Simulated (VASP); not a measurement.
Write the native input for VASP 6.6.1 that does the following.

| Item | Value |
| --- | --- |
| Task | single point |
| Functional | PBE |
| Potentials or basis | VASP PAW PBE potentials, release 64 (Si, N_h, O_h) |
| Cutoff | 1000 eV |
| k mesh | 1 × 1 × 1, shifted |
| Occupations | fermi-dirac, width 0.01 eV |
| Spin | no spin polarisation |
| Dipole correction | no |
| Further INCAR settings | LREAL = Auto; ALGO = Normal; EDIFF = 1e-06; NBANDS = 87 |

The structure of Si12N16O (a cell with a defect) lies in POSCAR:

```
Si12N16O
1.0
    7.6633883300      0.0000000000      0.0000000000
   -3.8316941700      6.6366889800      0.0000000000
    0.0000000000      0.0000000000      5.8522780000
Si N O
12 16 1
Direct
    0.2363284232      0.8277984454      0.3707149857
    0.4070026463      0.2314464445      0.1218402412
    0.8284625324      0.5926789448      0.1234152969
    0.1805790442      0.4103196741      0.3699407259
    0.5929181487      0.7615682308      0.3702559517
    0.7776836330      0.1832499821      0.1312394098
    0.2374343833      0.8243992342      0.8706806566
    0.4069722441      0.2315327238      0.6219964602
    0.8283531697      0.5928743731      0.6201242667
    0.1829981693      0.4123667892      0.8699948718
    0.6128035544      0.7646413954      0.8702883968
    0.7773658524      0.1833343970      0.6108616000
    0.3364092125      0.6694764996      0.3679332135
    0.6682877193      0.3313789138      0.1254897971
    0.9735545226      0.6725689537      0.3719026735
    0.3065913981      0.9707077503      0.1200227525
    0.6547607221      0.6760302395      0.1278915011
    0.3257805873      0.2934587084      0.3717659355
    0.0368430653      0.3414484123      0.1205045193
    0.7105520967      0.0280218868      0.3708099262
    0.3467616735      0.6724176860      0.8679825057
    0.6682589771      0.3316694365      0.6215245574
    0.9722644686      0.6686712267      0.8718323480
    0.3069710402      0.9708597195      0.6220928902
    0.6551807969      0.6766477415      0.6131269250
    0.3325502029      0.2996329479      0.8717720088
    0.0366423284      0.3410783047      0.6191767593
    0.7155296208      0.0421952103      0.8708267719
   -0.1285152474     -0.0238693416     -0.1288094479
```

One way to write it, as run:

INCAR

```
PREC     = Accurate       # precision mode
ENCUT    = 1000           # plane-wave cutoff, eV
EDIFF    = 1E-6           # SCF threshold, eV
ISMEAR   = -1             # smearing method
SIGMA    = 0.01           # smearing width, eV
LREAL    = Auto         
LASPH    = True           # aspherical terms in the spheres
NELM     = 120            # most SCF steps
ALGO     = Normal         # electronic algorithm
ISIF     = 2              # what is computed and relaxed
LWAVE    = False          # write WAVECAR
LCHARG   = False          # write CHGCAR
GGA      = PE             # functional
NBANDS   = 87             # bands
GGA_COMPAT= False
```

KPOINTS

```
Automatic mesh
0
Gamma
  1 1 1
  0.25 0.25 0.25
```

Potentials or basis: VASP PAW PBE potentials, release 64 (Si, N_h, O_h).

Command:

```console
$ cat potpaw_PBE.64/Si/POTCAR potpaw_PBE.64/N_h/POTCAR potpaw_PBE.64/O_h/POTCAR > POTCAR
$ mpirun -np 1 vasp_std > vasp.out
```

It gave:

- Pressure: 2.1 GPa
- Largest force: 0.139 eV/Å
- Band gap on the k mesh: 4.29 eV

It took 15 min on 1 thread of Intel(R) Xeon(R) Platinum 8488C (Sapphire Rapids), with other jobs on the host, peak memory 0.88 GiB.
